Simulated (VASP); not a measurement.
# MoS2 (C2/m) in VASP: notebook

Runs on MoS2. Level: PBEsol+D3(BJ). Tasks: single point.

Everything below comes from runs of VASP 6.6.1. Logs are shortened: lines on timing, memory, paths and dates and some standing lists are left out, and cuts for length are marked.

## 1. The cell of the first run

It takes space group C2/m (No. 12, monoclinic). The conventional cell has a = 5.148 Å, b = 3.080 Å, c = 6.046 Å, α = 90.00°, β = 106.49°, γ = 90.00°. Mo (site symmetry 2/m) has 6 S at 2.37 to 2.40 Å and 6 Mo at 3.00 to 3.08 Å within 3.1 Å. S (site symmetry m) has 3 Mo at 2.37 to 2.40 Å and 9 S at 3.00 to 3.17 Å within 3.2 Å.

## 2. Single point, PBEsol+D3(BJ) (atoms displaced along a vibrational mode, the cell strained)

The input, INCAR:

```
PREC = Accurate ; ENCUT = 520
EDIFF = 1E-6 ; ISMEAR = 0
SIGMA = 0.15 ; LREAL = False
LASPH = True ; NELM = 100
ALGO = Normal ; ISIF = 2
LWAVE = False ; LCHARG = False
GGA = PS ; IVDW = 12
NBANDS = 20
```

The input, KPOINTS:

```
Automatic mesh
0
Gamma
  15 15 15
```

The input, POSCAR:

```
MoS2
1.0
    1.5399048573      0.8579472270      5.7970502989
   -1.5399048573      0.8579472270      5.7970502989
    0.0000000000     -1.7158944539      5.7970502989
Mo S
1 2
Direct
    0.0000000000      0.0000000000      0.0000000000
    0.7469489439      0.7469489439      0.7837854171
    0.2530510561      0.2530510561      0.2162145829
```

Potentials or basis: VASP PAW PBE potentials, release 64 (Mo_sv, S).

The run is started by

```
$ cat potpaw_PBE.64/Mo_sv/POTCAR potpaw_PBE.64/S/POTCAR > POTCAR
$ mpirun -np 1 vasp_std > vasp.out
```

OUTCAR:

```text
PREC = Accurate
   ENCUT = 520
   EDIFF = 1E-6
   ISMEAR = 0
   LREAL = False
   LASPH = True
   NELM = 100
   ISIF = 2
   GGA = PS
   IVDW = 12
 IVDW          = 12

 ion  position               nearest neighbor table
   1  0.000  0.000  0.000-   2 2.37   2 2.37   3 2.37   3 2.37   2 2.40   3 2.40
   2  0.747  0.747  0.784-   1 2.37   1 2.37   1 2.40
   3  0.253  0.253  0.216-   1 2.37   1 2.37   1 2.40

  LATTYP: Found a base centered monoclinic cell.
 ALAT       =     5.1476833618
 B/A-ratio  =     0.5982904344
 C/A-ratio  =     1.1744441690
 COS(beta)  =    -0.2838222047

  Lattice vectors:

 A1 = (   1.5399048573,   2.5738416809,   0.0000000000)
 A2 = (  -1.5399048573,   2.5738416809,   0.0000000000)
 A3 = (   0.0000000000,  -1.7158944539,   5.7970502989)

Analysis of symmetry for initial positions (statically):
=====================================================================
 Subroutine PRICEL returns:
 Original cell was already a primitive cell.

 Routine SETGRP: Setting up the symmetry group for a
 base centered monoclinic supercell.

 Subroutine GETGRP returns: Found  4 space group operations
 (whereof  4 operations were pure point group operations)
 out of a pool of  4 trial point group operations.

The static configuration has the point symmetry C_2h.

Analysis of symmetry for dynamics (positions and initial velocities):
=====================================================================
 Subroutine PRICEL returns:
 Original cell was already a primitive cell.

 Routine SETGRP: Setting up the symmetry group for a
 base centered monoclinic supercell.

 Subroutine GETGRP returns: Found  4 space group operations
 (whereof  4 operations were pure point group operations)
 out of a pool of  4 trial point group operations.

The dynamic configuration has the point symmetry C_2h.

 Subroutine INISYM returns: Found  4 space group operations
 (whereof  4 operations are pure point group operations),
 and found     1 'primitive' translations

----------------------------------------------------------------------------------------

                                     Primitive cell

  volume of cell :      45.9529

  direct lattice vectors                    reciprocal lattice vectors
     1.539904857  0.857947227  5.797050299     0.324695385  0.194262143  0.057500507
    -1.539904857  0.857947227  5.797050299    -0.324695385  0.194262143  0.057500507
     0.000000000 -1.715894454  5.797050299     0.000000000 -0.388524285  0.057500507

  length of vectors
     6.059139591  6.059139591  6.045666708     0.382715536  0.382715536  0.392756195

  position of ions in fractional coordinates (direct lattice)
     0.000000000  0.000000000  0.000000000
     0.746948944  0.746948944  0.783785417
     0.253051056  0.253051056  0.216214583

  ion indices of the primitive-cell ions
   primitive index   ion index
                 1           1
                 2           2
                 3           3

----------------------------------------------------------------------------------------

 KPOINTS: Automatic mesh

Automatic generation of k-mesh.
 Grid dimensions read from file:
 generate k-points for:   15   15   15

 Generating k-lattice:

  Cartesian coordinates                     Fractional coordinates (reciprocal lattice)
     0.021646359  0.012950810  0.003833367     0.066666667 -0.000000000  0.000000000
    -0.021646359  0.012950810  0.003833367    -0.000000000  0.066666667  0.000000000
     0.000000000 -0.025901619  0.003833367     0.000000000  0.000000000  0.066666667

  Length of vectors
     0.025514369  0.025514369  0.026183746

  Shift w.r.t. Gamma in fractional coordinates (k-lattice)
     0.000000000  0.000000000  0.000000000

 Subroutine IBZKPT returns following result:
 ===========================================

 Found    904 irreducible k-points:

 Following reciprocal coordinates:
            Coordinates               Weight
  0.000000  0.000000  0.000000      1.000000
  0.066667 -0.000000  0.000000      4.000000
  0.133333 -0.000000  0.000000      4.000000
  0.200000 -0.000000 -0.000000      4.000000
  0.266667 -0.000000  0.000000      4.000000
  0.333333 -0.000000 -0.000000      4.000000
[... 16 lines left out ...]
  0.133333  0.133333  0.000000      2.000000
  0.200000  0.133333 -0.000000      4.000000
 [... further k-points ...]
   k-points           NKPTS =    904   k-points in BZ     NKDIM =    904   number of bands    NBANDS=     20
   number of dos      NEDOS =    301   number of ions     NIONS =      3
   total plane-waves  NPLWV = 110592
   dimension x,y,z NGX =    48 NGY =   48 NGZ =   48
   dimension x,y,z NGXF=    96 NGYF=   96 NGZF=   96
   ions per type =               1   2
   NGX,Y,Z   is equivalent  to a cutoff of  13.17, 13.17, 13.20 a.u.
   NGXF,Y,Z  is equivalent  to a cutoff of  26.34, 26.34, 26.40 a.u.
 SYSTEM =  unknown system
   PREC   = accura    normal or accurate (medium, high low for compatibility)
   ISTART =      0    job   : 0-new  1-cont  2-samecut
   ICHARG =      2    charge: 1-file 2-atom 10-const
   ISPIN  =      1    spin polarized calculation?
   LNONCOLLINEAR =      F non collinear calculations
   LSORBIT =      F    spin-orbit coupling
   LASPH  =      T    aspherical Exc in radial PAW
   ENCUT  =  520.0 eV  38.22 Ry    6.18 a.u.  11.27 11.27 11.24*2*pi/ulx,y,z
   NELM   =    100;   NELMIN=  2; NELMDL= -5     # of ELM steps
   EDIFF  = 0.1E-05   stopping-criterion for ELM
   LREAL  =      F    real-space projection
   EDIFFG = 0.1E-04   stopping-criterion for IOM
   NSW    =      0    number of steps for IOM
   IBRION =     -1    ionic relax: 0-MD 1-quasi-New 2-CG
   NFREE  =      0    steps in history (QN), initial steepest desc. (CG)
   ISIF   =      2    stress and relaxation
   ISYM   =      2    0-nonsym 1-usesym 2-fastsym
   POTIM  = 0.5000    time-step for ionic-motion
   TEBEG  =    0.0;   TEEND  =   0.0 temperature during run
   PSTRESS=    0.0 pullay stress
   NELECT =      26.0000    total number of electrons
   NUPDOWN=      -1.0000    fix difference up-down
   EMIN   =  10.00;   EMAX   =-10.00  energy-range for DOS
   EFERMI =   0.00;   METHOD = LEGACY
   ISMEAR =     0;   SIGMA  =   0.15  broadening in eV -4-tet -1-fermi 0-gaus
   EFERMI_NEDOS =   21; number of points for ismear=-14 and -15
   IALGO  =     38    algorithm
   IMIX   =      4    mixing-type and parameters
     AMIX     =   0.40;   BMIX     =  1.00
     AMIX_MAG =   1.60;   BMIX_MAG =  1.00
  volume/ion in A,a.u.               =      15.32       103.37
  Fermi-wavevector in a.u.,A,eV,Ry     =   1.354030  2.558746 24.944891  1.833398
  Thomas-Fermi vector in A             =   2.481236
   LORBIT       =      0    0 simple, 1 ext, 2 COOP (PROOUT), +10 PAW based schemes
   GGA     = PS    functional components
   LHFCALC =     F    Hartree Fock is set to
   AEXX    =    0.0000 exact exchange contribution
   IVDW    =    12    specifies the selected vdW correction
   LEPSILON=     F    determine dielectric tensor
   LRPA    =     F    only Hartree local field effects (RPA)
 non-spin polarized calculation
 Gauss-broadening in eV      SIGMA  =   0.15
  energy-cutoff  :      520.00
  volume of cell :       45.95
 maximum number of plane-waves:      1256
 NGX is ok and might be reduce to    48

 number of electron      26.0000000 magnetization

 Free energy of the ion-electron system (eV)
  ---------------------------------------------------
  ext. energy  EPLUGINS =         0.00000000
  ---------------------------------------------------
  free energy    TOTEN  =       -22.48078323 eV

  energy without entropy =      -22.47352480  energy(sigma->0) =      -22.47715402

 E-fermi :   9.6315     XC(G=0): -11.9360

 val. band max:        9.6285839153   @ k =   0.4667   0.4667   0.4667
 cond. band min:       9.6320692579   @ k =  -0.4667   0.1333   0.3333
 fundamental gap:      0.0034853426
 Fermi energy:         9.6314566716

 k-point     1 :       0.0000    0.0000    0.0000
  band No.  band energies     occupation
      1     -51.8077      2.00000
      2     -26.0399      2.00000
      3     -25.7584      2.00000
      4     -25.6520      2.00000
      5      -6.1970      2.00000
      6      -4.0913      2.00000
[... 12 lines left out ...]
     19      17.5289      0.00000
     20      19.0587      0.00000

 k-point     2 :       0.0667   -0.0000    0.0000
  band No.  band energies     occupation
      1     -51.8047      2.00000
      2     -26.0345      2.00000
      3     -25.7796      2.00000
      4     -25.6638      2.00000
      5      -6.1120      2.00000
      6      -4.0734      2.00000
[... 12 lines left out ...]
     19      17.7711      0.00000
     20      18.9287      0.00000

 k-point     3 :       0.1333   -0.0000    0.0000
  band No.  band energies     occupation
      1     -51.7961      2.00000
      2     -26.0192      2.00000
      3     -25.8459      2.00000
      4     -25.6899      2.00000
      5      -5.8643      2.00000
      6      -4.0190      2.00000
[... 12 lines left out ...]
     19      18.1007      0.00000
     20      18.9568      0.00000

 k-point     4 :       0.2000   -0.0000   -0.0000
  band No.  band energies     occupation
      1     -51.7835      2.00000
      2     -25.9968      2.00000
      3     -25.9504      2.00000
      4     -25.7198      2.00000
      5      -5.4765      2.00000
      6      -3.9250      2.00000
[... 429 lines left out ...]
 k-point    23 :       0.1333    0.1333    0.0000
  band No.  band energies     occupation
      1     -51.7944      2.00000
      2     -26.0174      2.00000
      3     -25.7859      2.00000
      4     -25.7628      2.00000
      5      -5.8259      2.00000
      6      -4.0340      2.00000
[... 12 lines left out ...]
     19      18.1308      0.00000
     20      19.2677      0.00000

 k-point    24 :       0.2000    0.1333   -0.0000
  band No.  band energies     occupation
      1     -51.7858      2.00000
      2     -26.0027      2.00000
      3     -25.8607      2.00000
      4     -25.7770      2.00000
      5      -5.5692      2.00000
      6      -3.9836      2.00000
[... 12 lines left out ...]
     19      18.0472      0.00000
     20      19.3047      0.00000

 [... further k-points ...]

------------------------ aborting loop because EDIFF is reached ----------------------------------------

 Edisp (eV)   -1.29079

 E8    (eV) :    -0.8114

  FORCE on cell =-STRESS in cart. coord.  units (eV):
  Direction    XX          YY          ZZ          XY          YZ          ZX
  --------------------------------------------------------------------------------------
  -------------------------------------------------------------------------------------
  Total       1.19601     2.81236     1.48142     0.00000     1.05660     0.00000
  in kB      41.69950    98.05476    51.65053     0.00000    36.83915     0.00000
  external pressure =       63.80 kB  Pullay stress =        0.00 kB

 VOLUME and BASIS-vectors are now :
 -----------------------------------------------------------------------------
  energy-cutoff  :      520.00
  volume of cell :       45.95
      direct lattice vectors                 reciprocal lattice vectors
     1.539904857  0.857947227  5.797050299     0.324695385  0.194262143  0.057500507
    -1.539904857  0.857947227  5.797050299    -0.324695385  0.194262143  0.057500507
     0.000000000 -1.715894454  5.797050299     0.000000000 -0.388524285  0.057500507

 POSITION                                       TOTAL-FORCE (eV/Angst)
 -----------------------------------------------------------------------------------
      0.00000      0.00000      0.00000         0.000000      0.000000     -0.000000
      0.00000     -0.06321     13.20384         0.000000      0.384977      0.424464
      0.00000      0.06321      4.18731         0.000000     -0.384977     -0.424464
 -----------------------------------------------------------------------------------
    total drift:                               -0.000000      0.000000     -0.000000

  FREE ENERGIE OF THE ION-ELECTRON SYSTEM (eV)
  ---------------------------------------------------
  free  energy   TOTEN  =       -23.7715706442 eV

  energy  without entropy=      -23.7643122189  energy(sigma->0) =      -23.76794143
```

It took 49 min on 1 thread of AMD EPYC 7R13 (Zen 3), shared host; peak memory 0.88 GiB.

What came out:

* Free energy: -23.7716 eV
* Pressure: 6.4 GPa
* Largest force: 0.573 eV/Å
* Band gap on the k mesh: zero (bands 13 and 14 overlap by 0.58 eV)
* Dispersion energy per atom: -0.430 eV

Forces in eV/Å, atoms in the order of the input:
```
Mo   0.000  0.000  0.000
S    0.000  0.385  0.424
S    0.000 -0.385 -0.424
```

Caveat: the cell differs from its parent crystal (atoms displaced along a vibrational mode, the cell strained); the stress differs along the axes, from 4 to 10 GPa; the PAW data sets were made with another functional, which shifts forces and pressure a little.

## 3. Single point, PBEsol+D3(BJ) (atoms displaced along a vibrational mode, the cell strained)

The input, INCAR:

```
  ALGO = Normal
  EDIFF = 1E-6
  ENCUT = 520
  GGA = PS
  ISIF = 2
  ISMEAR = 0
  IVDW = 12
  LASPH = T
  LCHARG = F
  LREAL = F
  LWAVE = F
  NBANDS = 20
  NELM = 60
  PREC = Accurate
  SIGMA = 0.15
```

The input, KPOINTS:

```
k-points
0
Gamma
  15 15 15
```

The input, POSCAR:

```
MoS2
1.0
    1.5399048573      0.8579472270      5.7970502989
   -1.5399048573      0.8579472270      5.7970502989
    0.0000000000     -1.7158944539      5.7970502989
Mo S
1 2
Direct
    0.0000000000      0.0000000000      0.0000000000
    0.7715065927      0.7715065927      0.7346701195
    0.2284934073      0.2284934073      0.2653298805
```

Potentials or basis: VASP PAW PBE potentials, release 64 (Mo_sv, S).

The run is started by

```
$ cat potpaw_PBE.64/Mo_sv/POTCAR potpaw_PBE.64/S/POTCAR > POTCAR
$ mpirun -np 1 vasp_std > vasp.out
```

Wall time 48 min (1 thread of AMD EPYC 7R13 (Zen 3), shared host); peak memory 0.88 GiB.

The run converged. Its results:

```
Free energy                : -23.7154 eV
Pressure                   : 7.1 GPa
Largest force              : 1.026 eV/Å
Band gap on the k mesh     : zero (bands 13 and 14 overlap by 0.45 eV)
Dispersion energy per atom : -0.430 eV
```

Forces in eV/Å, atoms in the order of the input:
```
Mo   0.000  0.000  0.000
S    0.000 -0.870  0.543
S    0.000  0.870 -0.543
```

Stress tensor (GPa, compression positive):
```
-0.57  0.00  0.00
 0.00 15.54 -9.00
 0.00 -9.00  6.43
```

Levels at points of the mesh, in eV from the Fermi level:
| k point | band 10 | band 11 | band 12 | band 13 | band 14 | band 15 | band 16 | band 17 |
| --- | --- | --- | --- | --- | --- | --- | --- | --- |
| (0.00, 0.00, 0.00) | -2.05 | -1.23 | -0.73 | -0.62 | 0.31 | 0.65 | 3.23 | 3.66 |

Caveat: the cell differs from its parent crystal (atoms displaced along a vibrational mode, the cell strained); the stress differs along the axes, from -1 to 16 GPa; the PAW data sets were made with another functional, which shifts forces and pressure a little.
